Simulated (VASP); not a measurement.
Runs of VASP 6.6.1 on CuAu. The structure is that of space group P4/mmm (No. 123), or close to it. The cells are those of the table. 

```tsv
cell	further INCAR settings	gap on the mesh (eV)	pressure (GPa)
a = 2.940, b = 2.940, c = 3.853 Å, 2 atoms	ALGO = Fast; EDIFF = 1e-06; NBANDS = 18	none	-21.3
a = 2.940, b = 2.940, c = 3.486 Å, 2 atoms	ALGO = Fast; EDIFF = 1e-06; NBANDS = 18	none	-13.5
a = 2.800, b = 2.800, c = 3.853 Å, 2 atoms	ALGO = Fast; EDIFF = 1e-06; NBANDS = 18	none	-13.3
a = 2.940, b = 2.940, c = 3.670 Å, 2 atoms	ALGO = Fast; EDIFF = 1e-07; NBANDS = 18	none	(a)
```

Alike in all rows: task single point; level LDA; potentials or basis VASP PAW LDA potentials, release 64 (Cu, Au); no spin polarisation; k mesh 18 × 18 × 14; cutoff (eV) 520; smearing gaussian 0.15 eV.

Problem. Fill in the values left out.

Solution. (a) -17.9.

Caveats: the cell stands under tension; spin-orbit coupling is left out, which moves the levels of the heavy elements.

A k mesh can miss the band edges, and the runs leave out spin-orbit coupling on Au.

A gap of «none» marks levels without a gap at the run's occupations.

Timing: 4 timed runs behind this (LDA single point; inputs of 2 atoms) took 3.1 to 3.8 min of wall time each, on one MPI rank of Intel Xeon 8481C. Launch command: `mpirun -np 1 vasp_std > vasp.out`. The hosts were shared with other jobs, which can slow a run.
